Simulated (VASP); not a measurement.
# TePb (P1) in VASP: relaxation of the atoms with PBEsol

Aim: the relaxation of the atoms of TePb with PBEsol.

Everything below comes from runs of VASP 6.6.1. Logs are shortened: lines on timing, memory, paths and dates and some standing lists are left out, and cuts for length are marked.

### Step 1. The cell of the first run

The typed cell holds 2 atoms: a = 4.569 Å, b = 4.569 Å, c = 4.569 Å, α = 60.00°, β = 60.00°, γ = 60.00°.

### Step 2. Relaxation of the atoms, PBEsol

Contents of INCAR:

```
  PREC = Accurate
  ENCUT = 520
  EDIFF = 1E-6
  ISMEAR = -1
  SIGMA = 0.05
  LREAL = False
  LASPH = True
  NELM = 100
  ALGO = Normal
  ISIF = 2
  LWAVE = False
  LCHARG = False
  GGA = PS
  IBRION = 2
  NSW = 100
  EDIFFG = -0.01
```

Contents of KPOINTS:

```
regular mesh
0
Gamma
  6 6 6
```

Contents of POSCAR:

```
TePb
1.0
    0.0000000000      3.2310000000      3.2310000000
    3.2310000000      0.0000000000      3.2310000000
    3.2310000000      3.2310000000      0.0000000000
Te Pb
1 1
Direct
    0.4729407200      0.4725745300      0.5207041300
   -0.0056770800     -0.0201382600     -0.0482762700
```

Potentials or basis: VASP PAW PBE potentials, release 64 (Te, Pb_d).

Launch:

```sh
$ cat potpaw_PBE.64/Te/POTCAR potpaw_PBE.64/Pb_d/POTCAR > POTCAR
$ mpirun -np 1 vasp_std > vasp.out
```

OUTCAR:

```text
PREC = Accurate
   ENCUT = 520
   EDIFF = 1E-6
   ISMEAR = -1
   LREAL = False
   LASPH = True
   NELM = 100
   ISIF = 2
   GGA = PS
   IBRION = 2
   NSW = 100
   EDIFFG = -0.01

 ion  position               nearest neighbor table
   1  0.473  0.473  0.521-   2 3.04   2 3.09   2 3.15   2 3.33   2 3.39   2 3.44
   2  0.994  0.980  0.952-   1 3.04   1 3.09   1 3.15   1 3.33   1 3.39   1 3.44

  LATTYP: Found a face centered cubic cell.
 ALAT       =     6.4620000000

  Lattice vectors:

 A1 = (   0.0000000000,   3.2310000000,   3.2310000000)
 A2 = (   3.2310000000,   0.0000000000,   3.2310000000)
 A3 = (   3.2310000000,   3.2310000000,   0.0000000000)

Analysis of symmetry for initial positions (statically):
=====================================================================
 Subroutine PRICEL returns:
 Original cell was already a primitive cell.

 Routine SETGRP: Setting up the symmetry group for a
 face centered cubic supercell.

 Subroutine GETGRP returns: Found  1 space group operations
 (whereof  1 operations were pure point group operations)
 out of a pool of 48 trial point group operations.

The static configuration has the point symmetry C_1 .

Analysis of symmetry for dynamics (positions and initial velocities):
=====================================================================
 Subroutine PRICEL returns:
 Original cell was already a primitive cell.

 Routine SETGRP: Setting up the symmetry group for a
 face centered cubic supercell.

 Subroutine GETGRP returns: Found  1 space group operations
 (whereof  1 operations were pure point group operations)
 out of a pool of 48 trial point group operations.

The dynamic configuration has the point symmetry C_1 .

 Subroutine INISYM returns: Found  1 space group operations
 (whereof  1 operations are pure point group operations),
 and found     1 'primitive' translations

----------------------------------------------------------------------------------------

                                     Primitive cell

  volume of cell :      67.4592

  direct lattice vectors                    reciprocal lattice vectors
     0.000000000  3.231000000  3.231000000    -0.154750851  0.154750851  0.154750851
     3.231000000  0.000000000  3.231000000     0.154750851 -0.154750851  0.154750851
     3.231000000  3.231000000  0.000000000     0.154750851  0.154750851 -0.154750851

  length of vectors
     4.569324020  4.569324020  4.569324020     0.268036337  0.268036337  0.268036337

  position of ions in fractional coordinates (direct lattice)
     0.472940720  0.472574530  0.520704130
     0.994322920  0.979861740  0.951723730

  ion indices of the primitive-cell ions
   primitive index   ion index
                 1           1
                 2           2

----------------------------------------------------------------------------------------

 KPOINTS: regular mesh

Automatic generation of k-mesh.
 Grid dimensions read from file:
 generate k-points for:    6    6    6

 Generating k-lattice:

  Cartesian coordinates                     Fractional coordinates (reciprocal lattice)
    -0.025791809  0.025791809  0.025791809     0.166666667  0.000000000  0.000000000
     0.025791809 -0.025791809  0.025791809     0.000000000  0.166666667  0.000000000
     0.025791809  0.025791809 -0.025791809     0.000000000  0.000000000  0.166666667

  Length of vectors
     0.044672723  0.044672723  0.044672723

  Shift w.r.t. Gamma in fractional coordinates (k-lattice)
     0.000000000  0.000000000  0.000000000

 Subroutine IBZKPT returns following result:
 ===========================================

 Found    112 irreducible k-points:

 Following reciprocal coordinates:
            Coordinates               Weight
  0.000000  0.000000  0.000000      1.000000
  0.166667  0.000000  0.000000      2.000000
  0.000000  0.166667  0.000000      2.000000
  0.000000  0.000000  0.166667      2.000000
  0.166667  0.166667  0.166667      2.000000
  0.333333  0.000000  0.000000      2.000000
[... 16 lines left out ...]
  0.166667 -0.166667 -0.166667      2.000000
  0.333333  0.333333  0.166667      2.000000
 [... further k-points ...]
   k-points           NKPTS =    112   k-points in BZ     NKDIM =    112   number of bands    NBANDS=     14
   number of dos      NEDOS =    301   number of ions     NIONS =      2
   total plane-waves  NPLWV =  46656
   dimension x,y,z NGX =    36 NGY =   36 NGZ =   36
   dimension x,y,z NGXF=    72 NGYF=   72 NGZF=   72
   ions per type =               1   1
   NGX,Y,Z   is equivalent  to a cutoff of  13.10, 13.10, 13.10 a.u.
   NGXF,Y,Z  is equivalent  to a cutoff of  26.20, 26.20, 26.20 a.u.
 SYSTEM =  unknown system
   PREC   = accura    normal or accurate (medium, high low for compatibility)
   ISTART =      0    job   : 0-new  1-cont  2-samecut
   ICHARG =      2    charge: 1-file 2-atom 10-const
   ISPIN  =      1    spin polarized calculation?
   LNONCOLLINEAR =      F non collinear calculations
   LSORBIT =      F    spin-orbit coupling
   LASPH  =      T    aspherical Exc in radial PAW
   ENCUT  =  520.0 eV  38.22 Ry    6.18 a.u.   8.50  8.50  8.50*2*pi/ulx,y,z
   NELM   =    100;   NELMIN=  2; NELMDL= -5     # of ELM steps
   EDIFF  = 0.1E-05   stopping-criterion for ELM
   LREAL  =      F    real-space projection
   EDIFFG = -.1E-01   stopping-criterion for IOM
   NSW    =    100    number of steps for IOM
   IBRION =      2    ionic relax: 0-MD 1-quasi-New 2-CG
   NFREE  =      1    steps in history (QN), initial steepest desc. (CG)
   ISIF   =      2    stress and relaxation
   ISYM   =      2    0-nonsym 1-usesym 2-fastsym
   POTIM  = 0.5000    time-step for ionic-motion
   TEBEG  =    0.0;   TEEND  =   0.0 temperature during run
   PSTRESS=    0.0 pullay stress
   NELECT =      20.0000    total number of electrons
   NUPDOWN=      -1.0000    fix difference up-down
   EMIN   =  10.00;   EMAX   =-10.00  energy-range for DOS
   EFERMI =   0.00;   METHOD = LEGACY
   ISMEAR =    -1;   SIGMA  =   0.05  broadening in eV -4-tet -1-fermi 0-gaus
   EFERMI_NEDOS =   21; number of points for ismear=-14 and -15
   IALGO  =     38    algorithm
   IMIX   =      4    mixing-type and parameters
     AMIX     =   0.40;   BMIX     =  1.00
     AMIX_MAG =   1.60;   BMIX_MAG =  1.00
  volume/ion in A,a.u.               =      33.73       227.62
  Fermi-wavevector in a.u.,A,eV,Ry     =   1.091619  2.062861 16.213147  1.191633
  Thomas-Fermi vector in A             =   2.227868
   LORBIT       =      0    0 simple, 1 ext, 2 COOP (PROOUT), +10 PAW based schemes
   GGA     = PS    functional components
   LHFCALC =     F    Hartree Fock is set to
   AEXX    =    0.0000 exact exchange contribution
   IVDW    =     0    specifies the selected vdW correction
   LEPSILON=     F    determine dielectric tensor
   LRPA    =     F    only Hartree local field effects (RPA)
 conjugate gradient relaxation of ions
 non-spin polarized calculation
  energy-cutoff  :      520.00
  volume of cell :       67.46
 maximum number of plane-waves:      1853
 NGX is ok and might be reduce to    36

--------------------------------------- Ionic step        1  -------------------------------------------

 number of electron      19.9999997 magnetization

 Free energy of the ion-electron system (eV)
  ---------------------------------------------------
  ext. energy  EPLUGINS =         0.00000000
  ---------------------------------------------------
  free energy    TOTEN  =        -8.23476519 eV

  energy without entropy =       -8.23475659  energy(sigma->0) =       -8.23476089

------------------------ aborting loop because EDIFF is reached ----------------------------------------

  FORCE on cell =-STRESS in cart. coord.  units (eV):
  Direction    XX          YY          ZZ          XY          YZ          ZX
  --------------------------------------------------------------------------------------
  -------------------------------------------------------------------------------------
  Total        0.4273305      0.1640238     -0.0787011      0.0636823     -0.0316757     -0.0394088
  in kB       10.1492413      3.8956202     -1.8691766      1.5124748     -0.7523079     -0.9359720
  external PRESSURE =       4.0585616 kB  Pullay stress =       0.0000000 kB
[... 93 lines left out ...]
  energy  without entropy=       -8.2539746787  energy(sigma->0) =       -8.25398278

--------------------------------------- Ionic step        4  -------------------------------------------

 number of electron      20.0000001 magnetization

 Free energy of the ion-electron system (eV)
  ---------------------------------------------------
  ext. energy  EPLUGINS =         0.00000000
  ---------------------------------------------------
  free energy    TOTEN  =        -8.25937329 eV

  energy without entropy =       -8.25933685  energy(sigma->0) =       -8.25935507

 E-fermi :   5.7948     XC(G=0):  -9.4706

 val. band max:        5.4584471486   @ k =   0.5000   0.0000   0.0000
 cond. band min:       6.1279139753   @ k =   0.5000   0.0000   0.0000
 fundamental gap:      0.6694668267
 Fermi energy:         5.7947856398

 k-point     1 :       0.0000    0.0000    0.0000
  band No.  band energies     occupation
      1     -11.1701      2.00000
      2     -11.1700      2.00000
      3     -11.1592      2.00000
      4     -11.1591      2.00000
      5     -11.1591      2.00000
      6      -6.5741      2.00000
      7      -0.1548      2.00000
      8       4.1260      2.00000
      9       4.1268      2.00000
     10       4.1276      2.00000
     11       9.5135      0.00000
     12       9.5152      0.00000
     13       9.5173      0.00000
     14      11.2202      0.00000
[... 375 lines left out ...]
 k-point    24 :       0.3333    0.3333    0.1667
  band No.  band energies     occupation
      1     -11.1930      2.00000
      2     -11.1703      2.00000
      3     -11.1609      2.00000
      4     -11.1471      2.00000
      5     -11.1444      2.00000
      6      -5.7507      2.00000
      7      -1.8312      2.00000
      8       3.5256      2.00000
      9       3.5944      2.00000
     10       4.2610      2.00000
     11       7.6609      0.00000
     12       8.8739      0.00000
     13       9.0189      0.00000
     14      10.2652      0.00000

 [... further k-points ...]

------------------------ aborting loop because EDIFF is reached ----------------------------------------

  FORCE on cell =-STRESS in cart. coord.  units (eV):
  Direction    XX          YY          ZZ          XY          YZ          ZX
  --------------------------------------------------------------------------------------
  -------------------------------------------------------------------------------------
  Total       -0.1651302     -0.1684870     -0.1651590     -0.0002529     -0.0004265      0.0008342
  in kB       -3.9218979     -4.0016214     -3.9225808     -0.0060064     -0.0101301      0.0198133
  external PRESSURE =      -3.9487000 kB  Pullay stress =       0.0000000 kB
[... 17 lines left out ...]
  FREE ENERGIE OF THE ION-ELECTRON SYSTEM (eV)
  ---------------------------------------------------
  free  energy   TOTEN  =        -8.2593732876 eV

  energy  without entropy=       -8.2593368533  energy(sigma->0) =       -8.25935507

 reached required accuracy - stopping structural energy minimisation
```

Run time: 6.4 min. Hardware: 1 thread of Intel Xeon Platinum 8259CL at 2.50GHz (Skylake/Cascade Lake), shared host; peak memory 0.29 GiB.

Results:

* Free energy: -8.2594 eV
* Energy gained by relaxing: 12.3 meV/atom
* Ionic steps: 4
* Pressure after relaxing: -0.4 GPa
* Largest force after relaxing: 0.006 eV/Å
* Band gap on the k mesh: 0.67 eV

Forces on the atoms (eV/Å):
```
Te   0.005 -0.001  0.004
Pb  -0.005  0.001 -0.004
```

Step by step:
| step | energy change (eV) | largest force (eV/Å) | pressure (GPa) |
| --- | --- | --- | --- |
| 1 | 0.0000 | 0.2819 | 0.41 |
| 2 | -0.0068 | 0.2225 | 0.22 |
| 3 | -0.0192 | 0.0927 | -0.14 |
| 4 | -0.0246 | 0.0062 | -0.39 |

Final structure:
```yaml
crystal:
  lattice:
    - [0.00000, 3.23100, 3.23100]
    - [3.23100, 0.00000, 3.23100]
    - [3.23100, 3.23100, 0.00000]
  atoms:
    - { symbol: Te, position: [0.48416, 0.47328, 0.48669] }
    - { symbol: Pb, position: [0.98311, 0.97915, 0.98574] }
```

Caveat: the PAW data sets were made with another functional, which shifts forces and pressure a little; spin-orbit coupling is left out, which moves the levels of the heavy elements. A k mesh can miss the band edges.
